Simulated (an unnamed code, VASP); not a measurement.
## Pt2Rh: VASP beside the unnamed code

File INCAR:

```
SYSTEM = Pt2Rh
PREC = Accurate ; ENCUT = 600
EDIFF = 1E-6 ; ISMEAR = 1
SIGMA = 0.05 ; LREAL = .False.
LASPH = .True. ; NELM = 100
ALGO = Normal ; ISIF = 3
LWAVE = .False. ; LCHARG = .False.
GGA = PS ; IBRION = 2
NSW = 60 ; EDIFFG = -0.01
ISYM = 0
```

The input KPOINTS:

```
regular mesh
0
Gamma
  4 4 5
  0 0 0
```

File POSCAR:

```
Pt2Rh
1.0
    5.1688185200      0.0000000000      0.0000000000
    0.0000000000      5.1688185200      0.0000000000
    0.0000000000      0.0000000000      3.6147200400
Rh Pt
2 4
Direct
    0.0000000000      0.0000000000      0.0000000000
    0.5000000000      0.5000000000      0.5000000000
    0.3077000000      0.3077000000      0.0000000000
    0.1923000000      0.8077000000      0.5000000000
    0.6923000000      0.6923000000      0.0000000000
    0.8077000000      0.1923000000      0.5000000000
```

Input for the unnamed code:

```yaml
crystal:
  lattice:
    - [5.16881852, 0.0, 0.0]
    - [0.0, 5.16881852, 0.0]
    - [0.0, 0.0, 3.61472004]
  atoms:
    - { symbol: Rh, position: [0.0, 0.0, 0.0] }
    - { symbol: Rh, position: [0.5, 0.5, 0.5] }
    - { symbol: Pt, position: [0.3077, 0.3077, 0.0] }
    - { symbol: Pt, position: [0.1923, 0.8077, 0.5] }
    - { symbol: Pt, position: [0.6923, 0.6923, 0.0] }
    - { symbol: Pt, position: [0.8077, 0.1923, 0.5] }
  symmetry: { detect: false }
kpoints:
  mp_grid: { grid: [4, 4, 5], shift: [0, 0, 0] }
magnetization:
  spin_polarized: false
scf:
  occupations: { method: methfessel_paxton, width: 0.05 }
hamiltonian:
  pseudopotentials: { kind: paw }
  xc: pbesol
basis:
  ecutwfc: 420
output:
  forces: true
  stress: true
  eigenvalues: true
  write_density: true
  write_potential: true
  elf: true
  volumetric_format: npy
relax:
  max_steps: 40
  cell: {}
```

Alike in both runs: task relaxation of cell and atoms; functional PBEsol; k mesh 4 × 4 × 5; occupations methfessel-paxton of order 1, width 0.05 eV; no spin polarisation.

```csv
,VASP,unnamed code
version,VASP 6.6.1,unnamed code
potentials or method,"VASP PAW PBE potentials, release 64 (Rh_pv, Pt), cutoff 600 eV",PAW plane waves
valence electrons in the cell,70,106
```

VASP gave:

| Quantity | Value |
| --- | --- |
| gap on the k mesh at the Fermi level, each at its own relaxed structure (eV) | none |
| relaxed volume (Å³/atom) | 19.61 |
| relaxed length of the cell vector where the two differ most (Å) | 5.259 |

**Question.** What did the unnamed code give for the same quantities?

**Answer.** gap on the k mesh at the Fermi level, each at its own relaxed structure (eV): none; relaxed volume (Å³/atom): 14.60; relaxed length of the cell vector where the two differ most (Å): 4.694.

VASP's potentials were made for PBE, not for PBEsol. A gap of «none» marks a metal or a gap that the smearing closes. VASP's potentials hold 70 valence electrons a cell and the unnamed code's 106, so a difference there can come from the potentials and not from the codes. The unnamed code's warnings: relaxation start displaced.

Neither program's run includes spin-orbit coupling. Noted on VASP's run: the volume moved by over 15 %.
